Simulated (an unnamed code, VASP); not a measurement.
KTaO3: VASP beside the unnamed code

POSCAR

```
KTaO3
1.0
    4.0300324140      0.0000000000      0.0000000000
    0.0000000000      4.0300324140      0.0000000000
    0.0000000000      0.0000000000      3.9763084915
K Ta O
1 1 3
Direct
    0.0000000000      0.0000000000      0.0000000000
    0.5000000000      0.5000000000      0.5000000000
    0.5000000000      0.5000000000      0.0000000000
    0.5000000000      0.0000000000      0.5000000000
    0.0000000000      0.5000000000      0.5000000000
```

INCAR.step1

```
SYSTEM = KTaO3
  PREC = Accurate
  ENCUT = 520
  ISMEAR = 0
  SIGMA = 0.01
  LREAL = .False.
  LASPH = .True.
  NELM = 100
  NBANDS = 27
  GGA = PE
  ALGO = Normal
  EDIFF = 1E-4
  LWAVE = .True.
  LCHARG = .False.
```

INCAR.step2

```
SYSTEM = KTaO3
  PREC = Accurate
  ENCUT = 520
  EDIFF = 1E-7
  ISMEAR = 0
  SIGMA = 0.01
  LREAL = .False.
  LASPH = .True.
  NELM = 100
  ALGO = Normal
  ISIF = 2
  LWAVE = .False.
  LCHARG = .False.
  METAGGA = R2SCAN
  LMIXTAU = .True.
  NBANDS = 27
  ISTART = 1
```

The input KPOINTS:

```
regular mesh
0
Gamma
  6 6 6
  0 0 0
```

Input for the unnamed code:

```yaml
crystal:
  lattice:
    - [4.030032414, 0.0, 0.0]
    - [0.0, 4.030032414, 0.0]
    - [0.0, 0.0, 3.9763084915]
  atoms:
    - { symbol: K, position: [0.0, 0.0, 0.0] }
    - { symbol: Ta, position: [0.5, 0.5, 0.5] }
    - { symbol: O, position: [0.5, 0.5, 0.0] }
    - { symbol: O, position: [0.5, 0.0, 0.5] }
    - { symbol: O, position: [0.0, 0.5, 0.5] }
kpoints:
  mp_grid: { grid: [6, 6, 6] }
  band_path:
    path: [[0.0, 0.0, 0.0], [0.0, 0.5, 0.0], [0.5, 0.5, 0.0], [0.5, 0.5, 0.5]]
    npoints: 1
hamiltonian:
  xc: r2scan
scf:
  occupations: { method: fixed }
  n_extra_bands: 5
output:
  forces: true
  stress: true
  eigenvalues: true
```

Change from the starting cell: epitaxial_xy strain +1.0%.

Alike in both runs: task single point; functional r2SCAN; k mesh 6 × 6 × 6; no spin polarisation.

```csv
,VASP,unnamed code
version,VASP 6.6.1,unnamed code
potentials or method,"VASP PAW PBE potentials, release 64 (K_sv, Ta_pv, O)","plane waves, PAW"
plane-wave cutoff (eV),520,500
occupations,"gaussian, width 0.01 eV",fixed
valence electrons in the cell,38,40
```

The unnamed code gave:

* gap on the k mesh at the Fermi level (eV): 2.55
* pressure (GPa): -3.2
* traceless stress, the component that is largest in VASP (GPa): 3.23

Q: Estimate VASP's values.

A: gap on the k mesh at the Fermi level (eV): 2.52; pressure (GPa): -2.4; traceless stress, the component that is largest in VASP (GPa): 3.28.

VASP's potentials were made for PBE, not for r2SCAN. VASP's potentials hold 38 valence electrons a cell and the unnamed code's 40, so a difference there can come from the potentials and not from the codes.

Spin-orbit coupling is off throughout.

Run times:

|  | VASP | unnamed code |
| --- | --- | --- |
| wall time | not given | 4 s |
| run on | 1 core | 2 threads |
| processor | Intel Xeon 6975P-C (Granite Rapids) | AMD EPYC 7R13 (Zen 3) |
| launch command | `mpirun -np 1 vasp_std > vasp.out` | `dft run input.yaml --threads 2 --pin off --max-ram 29491MiB --backend cpu --events-out ev --progress --plain --runs-dir out` |

Each run was timed once on a shared host, so it is rough. A run may also have computed things that aren't shown. The unnamed code was a development build. These times show the scale of the cost.
